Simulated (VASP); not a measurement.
# Cs in VASP: a series of runs

Cs is run at these levels: PBE; tasks: electric field gradients.

Everything below comes from runs of VASP 6.6.1. Logs are shortened: lines on timing, memory, paths and dates and some standing lists are left out, and cuts for length are marked.

## Step 1: The cell of the first run

The structure is cubic, space group Im-3m (No. 229). Conventional cell: a = 6.045 Å, b = 6.045 Å, c = 6.045 Å, α = 90.00°, β = 90.00°, γ = 90.00°.

## Step 2: Electric field gradients, PBE

The input, INCAR:

```
SYSTEM = Cs
PREC     = Accurate       ! precision mode
ENCUT    = 520            ! plane-wave cutoff, eV
EDIFF    = 1E-8           ! SCF threshold, eV
ISMEAR   = -1             ! smearing method
SIGMA    = 0.05           ! smearing width, eV
LREAL    = .False.        ! projectors in reciprocal space
LASPH    = .True.         ! aspherical terms in the spheres
NELM     = 100            ! most SCF steps
ALGO     = Normal         ! electronic algorithm
ISIF     = 2              ! what is computed and relaxed
LWAVE    = .False.        ! write WAVECAR
LCHARG   = .False.        ! write CHGCAR
GGA      = PE             ! functional
LEFG     = .True.       
NBANDS   = 10             ! bands
```

The input, KPOINTS:

```
regular mesh
0
Gamma
  13 13 13
  0 0 0
```

The input, POSCAR:

```
Cs
1.0
   -3.0225000000      3.0225000000      3.0225000000
    3.0225000000     -3.0225000000      3.0225000000
    3.0225000000      3.0225000000     -3.0225000000
Cs
1
Direct
    0.0000000000      0.0000000000      0.0000000000
```

Potentials or basis: VASP PAW PBE potentials, release 64 (Cs_sv).

Launch:

```bash
$ cat potpaw_PBE.64/Cs_sv/POTCAR > POTCAR
$ mpirun -np 1 vasp_std > vasp.out
```

OUTCAR:

```text
SYSTEM = Cs
   PREC = Accurate
   ENCUT = 520
   EDIFF = 1E-8
   ISMEAR = -1
   LREAL = .False.
   LASPH = .True.
   NELM = 100
   ISIF = 2
   GGA = PE

 ion  position               nearest neighbor table
   1  0.000  0.000  0.000-

  LATTYP: Found a body centered cubic cell.
 ALAT       =     6.0450000000

  Lattice vectors:

 A1 = (  -3.0225000000,   3.0225000000,   3.0225000000)
 A2 = (   3.0225000000,  -3.0225000000,   3.0225000000)
 A3 = (   3.0225000000,   3.0225000000,  -3.0225000000)

Analysis of symmetry for initial positions (statically):
=====================================================================
 Subroutine PRICEL returns:
 Original cell was already a primitive cell.

 Routine SETGRP: Setting up the symmetry group for a
 body centered cubic supercell.

 Subroutine GETGRP returns: Found 48 space group operations
 (whereof 48 operations were pure point group operations)
 out of a pool of 48 trial point group operations.

The static configuration has the point symmetry O_h .

Analysis of symmetry for dynamics (positions and initial velocities):
=====================================================================
 Subroutine PRICEL returns:
 Original cell was already a primitive cell.

 Routine SETGRP: Setting up the symmetry group for a
 body centered cubic supercell.

 Subroutine GETGRP returns: Found 48 space group operations
 (whereof 48 operations were pure point group operations)
 out of a pool of 48 trial point group operations.

The dynamic configuration has the point symmetry O_h .

 Subroutine INISYM returns: Found 48 space group operations
 (whereof 48 operations are pure point group operations),
 and found     1 'primitive' translations

----------------------------------------------------------------------------------------

                                     Primitive cell

  volume of cell :     110.4483

  direct lattice vectors                    reciprocal lattice vectors
    -3.022500000  3.022500000  3.022500000     0.000000000  0.165425972  0.165425972
     3.022500000 -3.022500000  3.022500000     0.165425972  0.000000000  0.165425972
     3.022500000  3.022500000 -3.022500000     0.165425972  0.165425972  0.000000000

  length of vectors
     5.235123566  5.235123566  5.235123566     0.233947653  0.233947653  0.233947653

  position of ions in fractional coordinates (direct lattice)
     0.000000000  0.000000000  0.000000000

  ion indices of the primitive-cell ions
   primitive index   ion index
                 1           1

----------------------------------------------------------------------------------------

 KPOINTS: regular mesh

Automatic generation of k-mesh.
 Grid dimensions read from file:
 generate k-points for:   13   13   13

 Generating k-lattice:

  Cartesian coordinates                     Fractional coordinates (reciprocal lattice)
     0.000000000  0.012725075  0.012725075     0.076923077  0.000000000  0.000000000
     0.012725075  0.000000000  0.012725075     0.000000000  0.076923077  0.000000000
     0.012725075  0.012725075  0.000000000     0.000000000  0.000000000  0.076923077

  Length of vectors
     0.017995973  0.017995973  0.017995973

  Shift w.r.t. Gamma in fractional coordinates (k-lattice)
     0.000000000  0.000000000  0.000000000

 Subroutine IBZKPT returns following result:
 ===========================================

 Found     84 irreducible k-points:

 Following reciprocal coordinates:
            Coordinates               Weight
  0.000000  0.000000  0.000000      1.000000
  0.076923  0.000000  0.000000     12.000000
  0.153846  0.000000  0.000000     12.000000
  0.230769  0.000000  0.000000     12.000000
  0.307692  0.000000  0.000000     12.000000
  0.384615  0.000000  0.000000     12.000000
[... 16 lines left out ...]
  0.153846  0.076923  0.076923     24.000000
  0.230769  0.076923  0.076923     24.000000
 [... further k-points ...]
   k-points           NKPTS =     84   k-points in BZ     NKDIM =     84   number of bands    NBANDS=     10
   number of dos      NEDOS =    301   number of ions     NIONS =      1
   total plane-waves  NPLWV =  64000
   dimension x,y,z NGX =    40 NGY =   40 NGZ =   40
   dimension x,y,z NGXF=    80 NGYF=   80 NGZF=   80
   ions per type =               1
   NGX,Y,Z   is equivalent  to a cutoff of  12.70, 12.70, 12.70 a.u.
   NGXF,Y,Z  is equivalent  to a cutoff of  25.40, 25.40, 25.40 a.u.
 SYSTEM =  Cs
   PREC   = accura    normal or accurate (medium, high low for compatibility)
   ISTART =      0    job   : 0-new  1-cont  2-samecut
   ICHARG =      2    charge: 1-file 2-atom 10-const
   ISPIN  =      1    spin polarized calculation?
   LNONCOLLINEAR =      F non collinear calculations
   LSORBIT =      F    spin-orbit coupling
   LASPH  =      T    aspherical Exc in radial PAW
   ENCUT  =  520.0 eV  38.22 Ry    6.18 a.u.   9.73  9.73  9.73*2*pi/ulx,y,z
   NELM   =    100;   NELMIN=  2; NELMDL= -5     # of ELM steps
   EDIFF  = 0.1E-07   stopping-criterion for ELM
   LREAL  =      F    real-space projection
   EDIFFG = 0.1E-06   stopping-criterion for IOM
   NSW    =      0    number of steps for IOM
   IBRION =     -1    ionic relax: 0-MD 1-quasi-New 2-CG
   NFREE  =      0    steps in history (QN), initial steepest desc. (CG)
   ISIF   =      2    stress and relaxation
   ISYM   =      2    0-nonsym 1-usesym 2-fastsym
   POTIM  = 0.5000    time-step for ionic-motion
   TEBEG  =    0.0;   TEEND  =   0.0 temperature during run
   PSTRESS=    0.0 pullay stress
   NELECT =       9.0000    total number of electrons
   NUPDOWN=      -1.0000    fix difference up-down
   EMIN   =  10.00;   EMAX   =-10.00  energy-range for DOS
   EFERMI =   0.00;   METHOD = LEGACY
   ISMEAR =    -1;   SIGMA  =   0.05  broadening in eV -4-tet -1-fermi 0-gaus
   EFERMI_NEDOS =   21; number of points for ismear=-14 and -15
   IALGO  =     38    algorithm
   IMIX   =      4    mixing-type and parameters
     AMIX     =   0.40;   BMIX     =  1.00
     AMIX_MAG =   1.60;   BMIX_MAG =  1.00
  volume/ion in A,a.u.               =     110.45       745.34
  Fermi-wavevector in a.u.,A,eV,Ry     =   0.709746  1.341225  6.853782  0.503739
  Thomas-Fermi vector in A             =   1.796409
   LORBIT       =      0    0 simple, 1 ext, 2 COOP (PROOUT), +10 PAW based schemes
   GGA     = PE    functional components
   LHFCALC =     F    Hartree Fock is set to
   AEXX    =    0.0000 exact exchange contribution
   IVDW    =     0    specifies the selected vdW correction
   LEPSILON=     F    determine dielectric tensor
   LRPA    =     F    only Hartree local field effects (RPA)
 non-spin polarized calculation
  energy-cutoff  :      520.00
  volume of cell :      110.45
 maximum number of plane-waves:      3043
   NGX = 19   NGY = 19   NGZ = 19

 number of electron       8.9999998 magnetization

 Free energy of the ion-electron system (eV)
  ---------------------------------------------------
  ext. energy  EPLUGINS =         0.00000000
  ---------------------------------------------------
  free energy    TOTEN  =        -0.85386993 eV

  energy without entropy =       -0.84381675  energy(sigma->0) =       -0.84884334

 E-fermi :   0.5661     XC(G=0):  -5.5095

 val. band max:        0.5617607422   @ k =  -0.3846   0.4615   0.0769
 cond. band min:       0.5924448346   @ k =  -0.4615   0.4615   0.0769
 fundamental gap:      0.0306840925
 Fermi energy:         0.5660502436

 k-point     1 :       0.0000    0.0000    0.0000
  band No.  band energies     occupation
      1     -23.2794      2.00000
      2     -10.0158      2.00000
      3     -10.0158      2.00000
      4     -10.0158      2.00000
      5      -1.1623      2.00000
      6       3.0740      0.00000
      7       3.0740      0.00000
      8       3.0740      0.00000
      9       3.9607      0.00000
     10       3.9607      0.00000

 k-point     2 :       0.0769    0.0000    0.0000
  band No.  band energies     occupation
      1     -23.2789      2.00000
      2     -10.0252      2.00000
      3     -10.0188      2.00000
      4     -10.0158      2.00000
      5      -1.0939      2.00000
      6       2.9980      0.00000
      7       3.0137      0.00000
      8       3.1427      0.00000
      9       3.8352      0.00000
     10       3.9468      0.00000
[... 274 lines left out ...]
 k-point    24 :       0.2308    0.0769    0.0769
  band No.  band energies     occupation
      1     -23.2735      2.00000
      2     -10.1277      2.00000
      3     -10.0501      2.00000
      4     -10.0239      2.00000
      5      -0.0745      1.99999
      6       1.9933      0.00000
      7       2.2445      0.00000
      8       3.9644      0.00000
      9       4.1375      0.00000
     10       4.2451      0.00000

 [... further k-points ...]

------------------------ aborting loop because EDIFF is reached ----------------------------------------

  FORCE on cell =-STRESS in cart. coord.  units (eV):
  Direction    XX          YY          ZZ          XY          YZ          ZX
  --------------------------------------------------------------------------------------
  -------------------------------------------------------------------------------------
  Total        0.0767503      0.0767503      0.0767503      0.0000000      0.0000000     -0.0000000
  in kB        1.1133505      1.1133505      1.1133505      0.0000000      0.0000000     -0.0000000
  external PRESSURE =       1.1133505 kB  Pullay stress =       0.0000000 kB

 VOLUME and BASIS-vectors are now :
 -----------------------------------------------------------------------------
  energy-cutoff  :      520.00
  volume of cell :      110.45
      direct lattice vectors                 reciprocal lattice vectors
    -3.022500000  3.022500000  3.022500000     0.000000000  0.165425972  0.165425972
     3.022500000 -3.022500000  3.022500000     0.165425972  0.000000000  0.165425972
     3.022500000  3.022500000 -3.022500000     0.165425972  0.165425972  0.000000000

 POSITION                                       TOTAL-FORCE (eV/Angst)
 -----------------------------------------------------------------------------------
      0.00000      0.00000      0.00000         0.000000      0.000000      0.000000
 -----------------------------------------------------------------------------------
    total drift:                               -0.000000     -0.000000     -0.000000

  FREE ENERGIE OF THE ION-ELECTRON SYSTEM (eV)
  ---------------------------------------------------
  free  energy   TOTEN  =        -0.8538699346 eV

  energy  without entropy=       -0.8438167536  energy(sigma->0) =       -0.84884334

 Electric field gradients (V/A^2)
---------------------------------------------------------------------
 ion       V_xx      V_yy      V_zz      V_xy      V_xz      V_yz
---------------------------------------------------------------------
   1       0.000     0.000    -0.000    -0.000    -0.000    -0.000
---------------------------------------------------------------------

 Electric field gradients after diagonalization (V/A^2)
 (convention: |V_zz| > |V_xx| > |V_yy|)
----------------------------------------------------------------------
 ion       V_xx      V_yy      V_zz     asymmetry (V_yy - V_xx)/ V_zz
----------------------------------------------------------------------
   1       0.000     0.000    -0.001       0.000
----------------------------------------------------------------------

           NMR quadrupolar parameters

 Cq : quadrupolar parameter    Cq=e*Q*V_zz/h
 eta: asymmetry parameters     (V_yy - V_xx)/ V_zz
 Q  : nuclear electric quadrupole moment in mb (millibarn)
----------------------------------------------------------------------
 ion       Cq(MHz)       eta       Q (mb)
----------------------------------------------------------------------
   1      -0.000       0.000       1.000
----------------------------------------------------------------------
```

It took 30 s on 1 thread of Intel Xeon 6975P-C (Granite Rapids), shared host; peak memory 0.28 GiB.

Results:

```
Free energy                             : -0.8539 eV
Pressure                                : 0.1 GPa
Band gap on the k mesh                  : zero (an odd number of electrons rules out a gap without spin polarisation)
Largest electric field gradient by atom : under 0.05 V/Å² on every atom
```

Caveat: spin-orbit coupling is left out, which moves the levels of the heavy elements.

[end of part 1 of 2]

The gap in the log of VASP goes by the Fermi energy; the results here count the filled bands.